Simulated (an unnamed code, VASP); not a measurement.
Two plane-wave programs on V2O5

Contents of POSCAR:

```
V2O5
1.0
    6.2872761111      0.0000000000      0.0000000000
    0.0000000000      3.5539259600      0.0000000000
   -0.0175304787      0.0000000000      7.2173975966
V O
4 10
Direct
    0.7417778900      0.2500000000      0.7244881400
    0.2582221100      0.7500000000      0.2755118600
    0.1949306100      0.2500000000      0.9027599100
    0.8050693900      0.7500000000      0.0972400900
    0.7403458200      0.7500000000      0.8087394100
    0.2596541800      0.2500000000      0.1912605900
    0.0374192400      0.2500000000      0.7051715200
    0.9625807600      0.7500000000      0.2948284800
    0.4408945000      0.2500000000      0.8262487800
    0.5591055000      0.7500000000      0.1737512200
    0.1456575100      0.7500000000      0.9688701800
    0.6798551100      0.2500000000      0.5117879200
    0.3201448900      0.7500000000      0.4882120800
    0.8543424900      0.2500000000      0.0311298200
```

INCAR.step1

```
PREC     = Accurate       # precision mode
ENCUT    = 910            # plane-wave cutoff, eV
ISMEAR   = -1             # smearing method
SIGMA    = 0.02           # smearing width, eV
LREAL    = F              # projectors in reciprocal space
LASPH    = T              # aspherical terms in the spheres
NELM     = 120            # most SCF steps
NBANDS   = 69             # bands
GGA      = PE             # functional
ALGO     = Normal         # electronic algorithm
EDIFF    = 1E-5           # SCF threshold, eV
LWAVE    = T              # write WAVECAR
LCHARG   = F              # write CHGCAR
GGA_COMPAT= F
```

Contents of INCAR.step2:

```
PREC     = Accurate       # precision mode
ENCUT    = 910            # plane-wave cutoff, eV
EDIFF    = 1E-7           # SCF threshold, eV
ISMEAR   = -1             # smearing method
SIGMA    = 0.02           # smearing width, eV
LREAL    = F              # projectors in reciprocal space
LASPH    = T              # aspherical terms in the spheres
NELM     = 120            # most SCF steps
ALGO     = Normal         # electronic algorithm
ISIF     = 2              # what is computed and relaxed
LWAVE    = F              # write WAVECAR
LCHARG   = F              # write CHGCAR
METAGGA  = R2SCAN         # meta-GGA
LMIXTAU  = T            
LEFG     = T            
NBANDS   = 69             # bands
ISTART   = 1            
GGA_COMPAT= F
```

The input KPOINTS:

```
Automatic mesh
0
Gamma
  4 6 3
```

Input for the unnamed code:

```yaml
crystal:
  lattice:
    - [6.2872761111, 0.0, 0.0]
    - [0.0, 3.55392596, 0.0]
    - [-0.0175304787, 0.0, 7.2173975966]
  atoms:
    - { symbol: V, position: [0.74177789, 0.25, 0.72448814] }
    - { symbol: V, position: [0.25822211, 0.75, 0.27551186] }
    - { symbol: V, position: [0.19493061, 0.25, 0.90275991] }
    - { symbol: V, position: [0.80506939, 0.75, 0.09724009] }
    - { symbol: O, position: [0.74034582, 0.75, 0.80873941] }
    - { symbol: O, position: [0.25965418, 0.25, 0.19126059] }
    - { symbol: O, position: [0.03741924, 0.25, 0.70517152] }
    - { symbol: O, position: [0.96258076, 0.75, 0.29482848] }
    - { symbol: O, position: [0.4408945, 0.25, 0.82624878] }
    - { symbol: O, position: [0.5591055, 0.75, 0.17375122] }
    - { symbol: O, position: [0.14565751, 0.75, 0.96887018] }
    - { symbol: O, position: [0.67985511, 0.25, 0.51178792] }
    - { symbol: O, position: [0.32014489, 0.75, 0.48821208] }
    - { symbol: O, position: [0.85434249, 0.25, 0.03112982] }
kpoints:
  mp_grid: { grid: [4, 6, 3] }
scf:
  occupations: { method: fermi_dirac, width: 0.02 }
hamiltonian:
  xc: r2scan
  pseudopotentials: { kind: paw }
output:
  forces: true
  stress: true
  populations: true
  efg:
    quadrupole_moments_barn: { V: -0.052, O: -0.02558 }
    contact_densities: true
```

Alike in both runs: task electric field gradients; functional r2SCAN; k mesh 4 × 6 × 3; occupations fermi-dirac, width 0.02 eV; no spin polarisation.

|  | VASP | unnamed code |
| --- | --- | --- |
| version | VASP 6.6.1 | unnamed code |
| potentials or method | VASP PAW PBE potentials, release 64 (V_sv, O_h) | plane-wave PAW, scalar-relativistic |
| plane-wave cutoff (eV) | 910 | 500 |
| valence electrons in the cell | 112 | 112 |

```csv
,VASP,unnamed code,unnamed code less VASP
gap on the k mesh at the Fermi level (eV),1.80,1.78,-0.020
rms of the force components (eV/Å),0.241,0.405,+0.1641
size of Vzz on the site where it differs most (V/Å²),31.3,29.4,-1.88
```

VASP's potentials were made for PBE, not for r2SCAN. Atom by atom the forces differ by 0.165 eV/Å (rms over components). One of these differences is far larger than is usual between the two programs; its cause wasn't traced.

Noted on VASP's run: the cutoff is under 1.25 times that of the potentials, so the pressure is a little rough.

Run times:

|  | unnamed code | VASP |
| --- | --- | --- |
| wall time | 28 s | not given |
| run on | 1 thread | 1 core |
| processor | AMD EPYC 9R45 (Zen 5) | Intel Xeon Platinum 8488C (Sapphire Rapids) |
| launch command | `dft run input.yaml --threads 1 --pin off --max-ram 2560MiB --backend cpu --events-out ev --progress --plain --runs-dir out` | `mpirun -np 1 vasp_std > vasp.out` |

Each time is that of a single run on a shared host, so it is rough. A run may also have computed things that aren't shown. The unnamed code was a development build. These times show the scale of the cost.
